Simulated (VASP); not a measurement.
Here is a VASP 6.6.1 calculation.

INCAR

```
SYSTEM = InP
PREC = Accurate ; ENCUT = 520
EDIFF = 1E-7 ; ISMEAR = 0
SIGMA = 0.02 ; LREAL = .False.
LASPH = .True. ; ALGO = Normal
NELM = 100 ; ISIF = 2
LWAVE = .False. ; LCHARG = .False.
```

Contents of KPOINTS:

```
k-points
0
Gamma
  7 7 7
```

Contents of POSCAR:

```
InP
1.0
    0.0000000000      2.9305000000      2.9305000000
    2.9305000000      0.0000000000      2.9305000000
    2.9305000000      2.9305000000      0.0000000000
In P
1 1
Direct
   -0.0043610000      0.0000520000     -0.0022090000
    0.7491180000      0.7445280000      0.7509750000
```

Potentials or basis: VASP PAW PBE potentials, release 64 (In_d, P).

Command:

```bash
$ cat potpaw_PBE.64/In_d/POTCAR potpaw_PBE.64/P/POTCAR > POTCAR
$ mpirun -np 1 vasp_std > vasp.out
```

Predict the band gap on the k mesh.

0.68 eV.

Predict the largest force.

0.180 eV/Å.

Stress tensor (GPa, compression positive):
```
 3.29 -0.18  0.54
-0.18  3.28 -0.20
 0.54 -0.20  3.29
```

Caveat: the cell differs from its parent crystal (atoms moved at random); the cell stands under pressure; spin-orbit coupling is left out, which moves the levels of the heavy elements.

Timing: the PBE single point behind this (2 atoms in its input) took 64 s on one MPI rank of AMD EPYC 9R45 (Zen 5). The host was shared with other jobs.
